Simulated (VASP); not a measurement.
# Ti (Pm-3m) in VASP: notebook, part 2 of 2

VASP 6.6.1. Earlier steps stand in the parts before.

## Step 4: Electric field gradients, PBE

This run uses another cell than the first one, of 18.41 Å³/atom, 1.053 times its volume.

INCAR reads:

```
PREC = Accurate ; ENCUT = 520
EDIFF = 1E-8 ; ISMEAR = -1
SIGMA = 0.05 ; LREAL = F
LASPH = T ; NELM = 100
ALGO = Normal ; ISIF = 2
LWAVE = F ; LCHARG = F
GGA = PE ; LEFG = T
NBANDS = 12
```

KPOINTS reads:

```
Automatic mesh
0
Gamma
  15 15 15
```

POSCAR reads:

```
Ti
1.0
    2.6404604551      0.0000000000      0.0000000000
    0.0000000000      2.6404604551      0.0000000000
    0.0000000000      0.0000000000      2.6404604551
Ti
1
Direct
    0.0000000000      0.0000000000      0.0000000000
```

Potentials or basis: VASP PAW PBE potentials, release 64 (Ti_sv).

On the command line:

```
cat potpaw_PBE.64/Ti_sv/POTCAR > POTCAR
mpirun -np 1 vasp_std > vasp.out
```

OUTCAR:

```text
PREC = Accurate
   ENCUT = 520
   EDIFF = 1E-8
   ISMEAR = -1
   LREAL = F
   LASPH = T
   NELM = 100
   ISIF = 2
   GGA = PE

 ion  position               nearest neighbor table
   1  0.000  0.000  0.000-

  LATTYP: Found a simple cubic cell.
 ALAT       =     2.6404604551

  Lattice vectors:

 A1 = (   2.6404604551,   0.0000000000,   0.0000000000)
 A2 = (   0.0000000000,   2.6404604551,   0.0000000000)
 A3 = (   0.0000000000,   0.0000000000,   2.6404604551)

Analysis of symmetry for initial positions (statically):
=====================================================================
 Subroutine PRICEL returns:
 Original cell was already a primitive cell.

 Routine SETGRP: Setting up the symmetry group for a
 simple cubic supercell.

 Subroutine GETGRP returns: Found 48 space group operations
 (whereof 48 operations were pure point group operations)
 out of a pool of 48 trial point group operations.

The static configuration has the point symmetry O_h .

Analysis of symmetry for dynamics (positions and initial velocities):
=====================================================================
 Subroutine PRICEL returns:
 Original cell was already a primitive cell.

 Routine SETGRP: Setting up the symmetry group for a
 simple cubic supercell.

 Subroutine GETGRP returns: Found 48 space group operations
 (whereof 48 operations were pure point group operations)
 out of a pool of 48 trial point group operations.

The dynamic configuration has the point symmetry O_h .

 Subroutine INISYM returns: Found 48 space group operations
 (whereof 48 operations are pure point group operations),
 and found     1 'primitive' translations

----------------------------------------------------------------------------------------

                                     Primitive cell

  volume of cell :      18.4094

  direct lattice vectors                    reciprocal lattice vectors
     2.640460455  0.000000000  0.000000000     0.378721824  0.000000000  0.000000000
     0.000000000  2.640460455  0.000000000     0.000000000  0.378721824  0.000000000
     0.000000000  0.000000000  2.640460455     0.000000000  0.000000000  0.378721824

  length of vectors
     2.640460455  2.640460455  2.640460455     0.378721824  0.378721824  0.378721824

  position of ions in fractional coordinates (direct lattice)
     0.000000000  0.000000000  0.000000000

  ion indices of the primitive-cell ions
   primitive index   ion index
                 1           1

----------------------------------------------------------------------------------------

 KPOINTS: Automatic mesh

Automatic generation of k-mesh.
 Grid dimensions read from file:
 generate k-points for:   15   15   15

 Generating k-lattice:

  Cartesian coordinates                     Fractional coordinates (reciprocal lattice)
     0.025248122  0.000000000  0.000000000     0.066666667  0.000000000  0.000000000
     0.000000000  0.025248122  0.000000000     0.000000000  0.066666667  0.000000000
[... 67 lines left out ...]
   TEBEG  =    0.0;   TEEND  =   0.0 temperature during run
   PSTRESS=    0.0 pullay stress
   NELECT =      12.0000    total number of electrons
   NUPDOWN=      -1.0000    fix difference up-down
   EMIN   =  10.00;   EMAX   =-10.00  energy-range for DOS
   EFERMI =   0.00;   METHOD = LEGACY
   ISMEAR =    -1;   SIGMA  =   0.05  broadening in eV -4-tet -1-fermi 0-gaus
   EFERMI_NEDOS =   21; number of points for ismear=-14 and -15
   IALGO  =     38    algorithm
   IMIX   =      4    mixing-type and parameters
     AMIX     =   0.40;   BMIX     =  1.00
     AMIX_MAG =   1.60;   BMIX_MAG =  1.00
  volume/ion in A,a.u.               =      18.41       124.23
  Fermi-wavevector in a.u.,A,eV,Ry     =   1.419457  2.682385 27.413810  2.014858
  Thomas-Fermi vector in A             =   2.540476
   LORBIT       =      0    0 simple, 1 ext, 2 COOP (PROOUT), +10 PAW based schemes
   GGA     = PE    functional components
   LHFCALC =     F    Hartree Fock is set to
   AEXX    =    0.0000 exact exchange contribution
   IVDW    =     0    specifies the selected vdW correction
   LEPSILON=     F    determine dielectric tensor
   LRPA    =     F    only Hartree local field effects (RPA)
 non-spin polarized calculation
  energy-cutoff  :      520.00
  volume of cell :       18.41
 maximum number of plane-waves:       509
 NGX is ok and might be reduce to    20
   NGX =  9   NGY =  9   NGZ =  9

 number of electron      11.9999993 magnetization

 Free energy of the ion-electron system (eV)
  ---------------------------------------------------
  ext. energy  EPLUGINS =         0.00000000
  ---------------------------------------------------
  free energy    TOTEN  =        -7.00787459 eV

  energy without entropy =       -6.98694050  energy(sigma->0) =       -6.99740755

 E-fermi :   7.5160     XC(G=0): -11.1195

 val. band max:        7.5139562289   @ k =   0.3333   0.0000   0.0000
 cond. band min:       7.5183380164   @ k =   0.3333   0.0667   0.0000
 fundamental gap:      0.0043817875
 Fermi energy:         7.5159505400

 k-point     1 :       0.0000    0.0000    0.0000
  band No.  band energies     occupation
      1     -49.0356      2.00000
      2     -24.8243      2.00000
      3     -24.8243      2.00000
      4     -24.8243      2.00000
      5       1.8245      2.00000
      6       6.2529      2.00000
      7       6.2529      2.00000
      8      11.4367      0.00000
      9      11.4367      0.00000
     10      11.4367      0.00000
     11      23.2093      0.00000
     12      23.2093      0.00000
[... 331 lines left out ...]
 k-point    24 :       0.3333    0.2000    0.0000
  band No.  band energies     occupation
      1     -48.9019      2.00000
      2     -25.4361      2.00000
      3     -25.0579      2.00000
      4     -24.7418      2.00000
      5       4.8881      2.00000
      6       7.0130      1.99991
      7       7.9879      0.00016
      8       9.8185      0.00000
      9      10.1083      0.00000
     10      10.9357      0.00000
     11      16.5318      0.00000
     12      21.3954      0.00000

 [... further k-points ...]
[... 5 lines left out ...]
  --------------------------------------------------------------------------------------
  -------------------------------------------------------------------------------------
  Total       -0.0116084     -0.0116084     -0.0116084     -0.0000000     -0.0000000      0.0000000
  in kB       -1.0102810     -1.0102810     -1.0102810     -0.0000000     -0.0000000      0.0000000
  external PRESSURE =      -1.0102810 kB  Pullay stress =       0.0000000 kB

 VOLUME and BASIS-vectors are now :
 -----------------------------------------------------------------------------
  energy-cutoff  :      520.00
  volume of cell :       18.41
      direct lattice vectors                 reciprocal lattice vectors
     2.640460455  0.000000000  0.000000000     0.378721824  0.000000000  0.000000000
     0.000000000  2.640460455  0.000000000     0.000000000  0.378721824  0.000000000
     0.000000000  0.000000000  2.640460455     0.000000000  0.000000000  0.378721824

 POSITION                                       TOTAL-FORCE (eV/Angst)
 -----------------------------------------------------------------------------------
      0.00000      0.00000      0.00000         0.000000      0.000000      0.000000
 -----------------------------------------------------------------------------------
    total drift:                                0.000000      0.000000      0.000000

  FREE ENERGIE OF THE ION-ELECTRON SYSTEM (eV)
  ---------------------------------------------------
  free  energy   TOTEN  =        -7.0078745924 eV

  energy  without entropy=       -6.9869405033  energy(sigma->0) =       -6.99740755

 Electric field gradients (V/A^2)
---------------------------------------------------------------------
 ion       V_xx      V_yy      V_zz      V_xy      V_xz      V_yz
---------------------------------------------------------------------
   1      -0.000    -0.000     0.000    -0.000    -0.000    -0.000
---------------------------------------------------------------------

 Electric field gradients after diagonalization (V/A^2)
 (convention: |V_zz| > |V_xx| > |V_yy|)
----------------------------------------------------------------------
 ion       V_xx      V_yy      V_zz     asymmetry (V_yy - V_xx)/ V_zz
----------------------------------------------------------------------
   1      -0.000    -0.000     0.000       0.191
----------------------------------------------------------------------

           NMR quadrupolar parameters

 Cq : quadrupolar parameter    Cq=e*Q*V_zz/h
 eta: asymmetry parameters     (V_yy - V_xx)/ V_zz
 Q  : nuclear electric quadrupole moment in mb (millibarn)
----------------------------------------------------------------------
 ion       Cq(MHz)       eta       Q (mb)
----------------------------------------------------------------------
   1       0.000       0.191       1.000
----------------------------------------------------------------------
```

It took 9.5 s on 1 thread of Intel Xeon 6975P-C (Granite Rapids), shared host; peak memory 0.14 GiB.

What came out:

```yaml
Free_energy: -7.0079 eV
Pressure: -0.1 GPa
Band_gap_on_the_k_mesh: zero (band 6 reaches 8.17 eV, above the bottom of band 7 at 6.25 eV)
```

Levels at points of the mesh, in eV from the Fermi level:
```csv
k point,band 2,band 3,band 4,band 5,band 6,band 7,band 8,band 9,band 10,band 11
"(0.00, 0.00, 0.00)",-32.34,-32.34,-32.34,-5.69,-1.26,-1.26,3.92,3.92,3.92,15.69
```

Caveat: without QUAD_EFG the Cq values of the log hold for a quadrupole moment of 1 mb, not for the nuclei.

## Step 5: Summary

| cell | gap on the mesh (eV) | pressure (GPa) |
| --- | --- | --- |
| a = 2.596 Å, 1 atom | none | 4.1 |
| a = 2.618 Å, 1 atom | none | 1.9 |
| a = 2.640 Å, 1 atom | none | -0.1 |

Alike in all rows: task electric field gradients; level PBE; potentials or basis VASP PAW PBE potentials, release 64 (Ti_sv); no spin polarisation; k mesh 15 × 15 × 15; cutoff (eV) 520; smearing fermi-dirac 0.05 eV.

Total energies depend on the potentials used, so only differences within one code and one set of settings carry meaning.
